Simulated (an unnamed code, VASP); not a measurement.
One calculation of SnGeSe3, two programs

```
Sn Ge Se
1.0
     4.93936    0.00000    0.00000
    -2.46968    4.27761    0.00000
     0.00000    0.00000    6.80160
Sn Ge Se
1 1 3
Cartesian
  0.0000 0.0000 0.0000
  0.0000 0.0000 3.4008
  2.6907 0.0000 3.4008
  -1.3454 2.3303 3.4008
  1.1243 1.9474 3.4008
```

Alike in both runs: task relaxation of cell and atoms; functional PBE; k mesh 3 × 3 × 2; occupations gaussian, width 0.15 eV; no spin polarisation.

|  | VASP | unnamed code |
| --- | --- | --- |
| version | VASP 6.6.1 | unnamed code |
| potentials or method | VASP PAW PBE potentials, release 64 (Sn_d, Ge_d, Se) | scalar-relativistic, plane waves, PAW |
| plane-wave cutoff (eV) | 500 | 420 |
| valence electrons in the cell | 46 | 76 |

The unnamed code gave:

* gap on the k mesh at the Fermi level, each at its own relaxed structure (eV): none
* relaxed volume (Å³/atom): 31.26
* relaxed length of the cell vector where the two differ most in proportion (Å): 5.852

Problem. Estimate VASP's values.

Solution. gap on the k mesh at the Fermi level, each at its own relaxed structure (eV): none; relaxed volume (Å³/atom): 31.56; relaxed length of the cell vector where the two differ most in proportion (Å): 5.885.

A gap of «none» marks a metal or a gap that the smearing closes. VASP's potentials hold 46 valence electrons a cell and the unnamed code's 76, so a difference there can come from the potentials and not from the codes.

The k mesh is coarse, so the values compare programs but aren't converged. Noted on VASP's run: the highest band is partly filled, so the run has too few bands.

Run times:

|  | VASP | unnamed code |
| --- | --- | --- |
| wall time | not given | 40 s |
| run on | 1 core | 1 thread |
| processor | AMD EPYC (Zen 4) | Intel Xeon Platinum 8259CL (Skylake/Cascade Lake) |
| launch command | `mpirun -np 1 vasp_std > vasp.out` | `dft run input.yaml --threads 1 --pin off --max-ram 2560MiB --backend cpu --events-out ev --progress --plain --runs-dir out` |

Each time is that of a single run on a host shared with other jobs, which can slow it. The unnamed code's time covers its whole relaxation, of 9 steps. The unnamed code was a development build. These times show the scale of the cost.
